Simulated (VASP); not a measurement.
# BP in VASP: single point with PBE

Aim: the single point of BP with PBE.

Everything below comes from runs of VASP 6.6.1. Logs are shortened: lines on timing, memory, paths and dates and some standing lists are left out, and cuts for length are marked.

**1. The cell of the first run**

The cell holds a slab with vacuum, 2 atoms: a = 3.227 Å, b = 3.227 Å, c = 22.780 Å, α = 90.00°, β = 90.00°, γ = 120.00°.

**2. Single point, PBE**

INCAR

```
SYSTEM = BP
PREC = Accurate ; ENCUT = 420
EDIFF = 1E-6 ; ISMEAR = 0
SIGMA = 0.04 ; LREAL = .False.
LASPH = .True. ; NELM = 120
ALGO = Normal ; ISIF = 2
LWAVE = .False. ; LCHARG = .True.
LDIPOL = .True. ; IDIPOL = 3
DIPOL = 0.5 0.5 0.330 ; GGA = PE
LELF = .True. ; LVHAR = .True.
LVACPOTAV = .True. ; NBANDS = 11
GGA_COMPAT = .False. ; NELMDL = -8
```

KPOINTS

```
regular mesh
0
Gamma
  12 12 1
  0 0 0
```

POSCAR

```
BP
1.0
    3.2273027290      0.0000000000      0.0000000000
   -1.6136513645      2.7949261490      0.0000000000
    0.0000000000      0.0000000000     22.7800000000
B P
1 1
Direct
    0.3333333333      0.6666666667      0.3301535140
    0.6666666667      0.3333333333      0.3303214667
```

Potentials or basis: VASP PAW PBE potentials, release 64 (B, P).

Started as:

```
$ cat potpaw_PBE.64/B/POTCAR potpaw_PBE.64/P/POTCAR > POTCAR
$ mpirun -np 1 vasp_std > vasp.out
```

OUTCAR:

```text
SYSTEM = BP
   PREC = Accurate
   ENCUT = 420
   EDIFF = 1E-6
   ISMEAR = 0
   LREAL = .False.
   LASPH = .True.
   NELM = 120
   ISIF = 2
   GGA = PE
   NELMDL = -8

 ion  position               nearest neighbor table
   1  0.333  0.667  0.330-   2 1.86   2 1.86   2 1.86
   2  0.667  0.333  0.330-   1 1.86   1 1.86   1 1.86

  LATTYP: Found a hexagonal cell.
 ALAT       =     3.2273027290
 C/A-ratio  =     7.0585259311

  Lattice vectors:

 A1 = (   3.2273027290,   0.0000000000,   0.0000000000)
 A2 = (  -1.6136513645,   2.7949261490,   0.0000000000)
 A3 = (   0.0000000000,   0.0000000000,  22.7800000000)

Analysis of symmetry for initial positions (statically):
=====================================================================
 Subroutine PRICEL returns:
 Original cell was already a primitive cell.

 Routine SETGRP: Setting up the symmetry group for a
 hexagonal supercell.

 Subroutine GETGRP returns: Found  6 space group operations
 (whereof  6 operations were pure point group operations)
 out of a pool of 24 trial point group operations.

The static configuration has the point symmetry C_3v.

Analysis of symmetry for dynamics (positions and initial velocities):
=====================================================================
 Subroutine PRICEL returns:
 Original cell was already a primitive cell.

 Routine SETGRP: Setting up the symmetry group for a
 hexagonal supercell.

 Subroutine GETGRP returns: Found  6 space group operations
 (whereof  6 operations were pure point group operations)
 out of a pool of 24 trial point group operations.

The dynamic configuration has the point symmetry C_3v.

 Subroutine INISYM returns: Found  6 space group operations
 (whereof  6 operations are pure point group operations),
 and found     1 'primitive' translations

----------------------------------------------------------------------------------------

                                     Primitive cell

  volume of cell :     205.4773

  direct lattice vectors                    reciprocal lattice vectors
     3.227302729  0.000000000  0.000000000     0.309856274  0.178895603  0.000000000
    -1.613651364  2.794926149  0.000000000     0.000000000  0.357791207  0.000000000
     0.000000000  0.000000000 22.780000000     0.000000000  0.000000000  0.043898156

  length of vectors
     3.227302729  3.227302729 22.780000000     0.357791207  0.357791207  0.043898156

  position of ions in fractional coordinates (direct lattice)
     0.333333333  0.666666667  0.330153514
     0.666666667  0.333333333  0.330321467

  ion indices of the primitive-cell ions
   primitive index   ion index
                 1           1
                 2           2

----------------------------------------------------------------------------------------

 KPOINTS: regular mesh

Automatic generation of k-mesh.
 Grid dimensions read from file:
 generate k-points for:   12   12    1

 Generating k-lattice:

  Cartesian coordinates                     Fractional coordinates (reciprocal lattice)
     0.025821356  0.014907967  0.000000000     0.083333333 -0.000000000  0.000000000
     0.000000000  0.029815934  0.000000000     0.000000000  0.083333333  0.000000000
     0.000000000  0.000000000  0.043898156     0.000000000  0.000000000  1.000000000

  Length of vectors
     0.029815934  0.029815934  0.043898156

  Shift w.r.t. Gamma in fractional coordinates (k-lattice)
     0.000000000  0.000000000  0.000000000

 Subroutine IBZKPT returns following result:
 ===========================================

 Found     19 irreducible k-points:

 Following reciprocal coordinates:
            Coordinates               Weight
  0.000000  0.000000  0.000000      1.000000
  0.083333  0.000000  0.000000      6.000000
  0.166667  0.000000  0.000000      6.000000
  0.250000 -0.000000  0.000000      6.000000
  0.333333  0.000000  0.000000      6.000000
  0.416667  0.000000  0.000000      6.000000
[... 11 lines left out ...]
  0.333333  0.250000  0.000000     12.000000
  0.333333  0.333333  0.000000      2.000000
   k-points           NKPTS =     19   k-points in BZ     NKDIM =     19   number of bands    NBANDS=     11
   number of dos      NEDOS =    301   number of ions     NIONS =      2
   total plane-waves  NPLWV =  92160
   dimension x,y,z NGX =    24 NGY =   24 NGZ =  160
   dimension x,y,z NGXF=    48 NGYF=   48 NGZF=  320
   ions per type =               1   1
   NGX,Y,Z   is equivalent  to a cutoff of  12.36, 12.36, 11.68 a.u.
   NGXF,Y,Z  is equivalent  to a cutoff of  24.73, 24.73, 23.35 a.u.
 SYSTEM =  BP
   PREC   = accura    normal or accurate (medium, high low for compatibility)
   ISTART =      0    job   : 0-new  1-cont  2-samecut
   ICHARG =      2    charge: 1-file 2-atom 10-const
   ISPIN  =      1    spin polarized calculation?
   LNONCOLLINEAR =      F non collinear calculations
   LSORBIT =      F    spin-orbit coupling
   LASPH  =      T    aspherical Exc in radial PAW
   ENCUT  =  420.0 eV  30.87 Ry    5.56 a.u.   5.39  5.39 38.07*2*pi/ulx,y,z
   NELM   =    120;   NELMIN=  2; NELMDL= -8     # of ELM steps
   EDIFF  = 0.1E-05   stopping-criterion for ELM
   LREAL  =      F    real-space projection
   EDIFFG = 0.1E-04   stopping-criterion for IOM
   NSW    =      0    number of steps for IOM
   IBRION =     -1    ionic relax: 0-MD 1-quasi-New 2-CG
   NFREE  =      0    steps in history (QN), initial steepest desc. (CG)
   ISIF   =      2    stress and relaxation
   ISYM   =      2    0-nonsym 1-usesym 2-fastsym
   POTIM  = 0.5000    time-step for ionic-motion
   TEBEG  =    0.0;   TEEND  =   0.0 temperature during run
   PSTRESS=    0.0 pullay stress
   NELECT =       8.0000    total number of electrons
   NUPDOWN=      -1.0000    fix difference up-down
   EMIN   =  10.00;   EMAX   =-10.00  energy-range for DOS
   EFERMI =   0.00;   METHOD = LEGACY
   ISMEAR =     0;   SIGMA  =   0.04  broadening in eV -4-tet -1-fermi 0-gaus
   EFERMI_NEDOS =   21; number of points for ismear=-14 and -15
   IALGO  =     38    algorithm
   IMIX   =      4    mixing-type and parameters
     AMIX     =   0.40;   BMIX     =  1.00
     AMIX_MAG =   1.60;   BMIX_MAG =  1.00
  volume/ion in A,a.u.               =     102.74       693.31
  Fermi-wavevector in a.u.,A,eV,Ry     =   0.554860  1.048534  4.188823  0.307870
  Thomas-Fermi vector in A             =   1.588348
   LORBIT       =      0    0 simple, 1 ext, 2 COOP (PROOUT), +10 PAW based schemes
   GGA     = PE    functional components
   LHFCALC =     F    Hartree Fock is set to
   AEXX    =    0.0000 exact exchange contribution
   IVDW    =     0    specifies the selected vdW correction
   LEPSILON=     F    determine dielectric tensor
   LRPA    =     F    only Hartree local field effects (RPA)
 non-spin polarized calculation
 Gauss-broadening in eV      SIGMA  =   0.04
  energy-cutoff  :      420.00
  volume of cell :      205.48
 maximum number of plane-waves:      4109
 NGX is ok and might be reduce to    24
   NGX = 11   NGY = 11   NGZ = 77

 dipolmoment           0.000000      0.000000      0.000003 electrons x Angstroem

 number of electron       8.0000000 magnetization

 dipolmoment           0.000000      0.000000     -0.000066 electrons x Angstroem

 Free energy of the ion-electron system (eV)
  ---------------------------------------------------
  ext. energy  EPLUGINS =         0.00000000
  ---------------------------------------------------
  free energy    TOTEN  =       -12.16906641 eV

  energy without entropy =      -12.16906641  energy(sigma->0) =      -12.16906641

 E-fermi :  -3.5321     XC(G=0):  -1.8829

 val. band max:       -3.7497450221   @ k =   0.3333   0.3333   0.0000
 cond. band min:      -2.8290029669   @ k =   0.3333   0.3333   0.0000
 fundamental gap:      0.9207420553
 Fermi energy:        -3.5321448779

 k-point     1 :       0.0000    0.0000    0.0000
  band No.  band energies     occupation
      1     -17.3477      2.00000
      2      -7.8244      2.00000
      3      -5.3965      2.00000
      4      -5.3965      2.00000
      5       0.0499      0.00000
      6       0.8849      0.00000
      7       0.8849      0.00000
      8       1.1732      0.00000
      9       1.4594      0.00000
     10       1.7239      0.00000
     11       2.1822      0.00000

 k-point     2 :       0.0833    0.0000    0.0000
  band No.  band energies     occupation
      1     -17.2433      2.00000
      2      -7.7112      2.00000
      3      -5.9331      2.00000
      4      -5.5979      2.00000
      5       0.1643      0.00000
      6       0.6930      0.00000
      7       1.3040      0.00000
      8       1.3102      0.00000
      9       1.6085      0.00000
     10       2.2153      0.00000
     11       2.3138      0.00000

 k-point     3 :       0.1667    0.0000    0.0000
  band No.  band energies     occupation
      1     -16.9329      2.00000
      2      -7.3745      2.00000
      3      -7.1907      2.00000
      4      -6.0635      2.00000
      5       0.1821      0.00000
      6       0.6377      0.00000
      7       1.6938      0.00000
      8       2.0124      0.00000
      9       2.4425      0.00000
     10       2.6977      0.00000
     11       2.9186      0.00000
[... 197 lines left out ...]
 k-point    18 :       0.3333    0.2500    0.0000
  band No.  band energies     occupation
      1     -14.2203      2.00000
      2     -11.5383      2.00000
      3      -9.5188      2.00000
      4      -4.2275      2.00000
      5      -2.3866      0.00000
      6       2.6639      0.00000
      7       3.0139      0.00000
      8       4.2728      0.00000
      9       5.2919      0.00000
     10       6.1659      0.00000
     11       6.4045      0.00000

 k-point    19 :       0.3333    0.3333    0.0000
  band No.  band energies     occupation
      1     -13.9717      2.00000
      2     -11.6128      2.00000
      3      -9.9342      2.00000
      4      -3.7497      2.00000
      5      -2.8290      0.00000
      6       2.6648      0.00000
      7       3.4966      0.00000
      8       4.7114      0.00000
      9       5.7536      0.00000
     10       6.8093      0.00000
     11       6.8945      0.00000

------------------------ aborting loop because EDIFF is reached ----------------------------------------

  FORCE on cell =-STRESS in cart. coord.  units (eV):
  Direction    XX          YY          ZZ          XY          YZ          ZX
  --------------------------------------------------------------------------------------
  -------------------------------------------------------------------------------------
  Total       -0.4659250     -0.4659250     -0.0041518      0.0000000      0.0000000     -0.0000000
  in kB       -3.6329787     -3.6329787     -0.0323732      0.0000000      0.0000000     -0.0000000
  external PRESSURE =      -2.4327769 kB  Pullay stress =       0.0000000 kB

 VOLUME and BASIS-vectors are now :
 -----------------------------------------------------------------------------
  energy-cutoff  :      420.00
  volume of cell :      205.48
      direct lattice vectors                 reciprocal lattice vectors
     3.227302729  0.000000000  0.000000000     0.309856274  0.178895603  0.000000000
    -1.613651364  2.794926149  0.000000000     0.000000000  0.357791207  0.000000000
     0.000000000  0.000000000 22.780000000     0.000000000  0.000000000  0.043898156

 POSITION                                       TOTAL-FORCE (eV/Angst)
 -----------------------------------------------------------------------------------
     -0.00000      1.86328      7.52090        -0.000000      0.000000      0.010415
      1.61365      0.93164      7.52472         0.000000     -0.000000     -0.010415
 -----------------------------------------------------------------------------------
    total drift:                               -0.000000      0.000000     -0.000105

  FREE ENERGIE OF THE ION-ELECTRON SYSTEM (eV)
  ---------------------------------------------------
  free  energy   TOTEN  =       -12.1690664123 eV

  energy  without entropy=      -12.1690664123  energy(sigma->0) =      -12.16906641

 vacuum level on the upper side and lower side of the slab         1.402         1.404
```

It took 48 s on 1 thread of Intel Xeon (Emerald Rapids), shared host; peak memory 0.28 GiB.

Results:

```
Free energy            : -12.1691 eV
Largest force          : 0.010 eV/Å
Band gap on the k mesh : 0.92 eV
```

Forces on the atoms (eV/Å):
```
B    0.000  0.000  0.010
P    0.000  0.000 -0.010
```
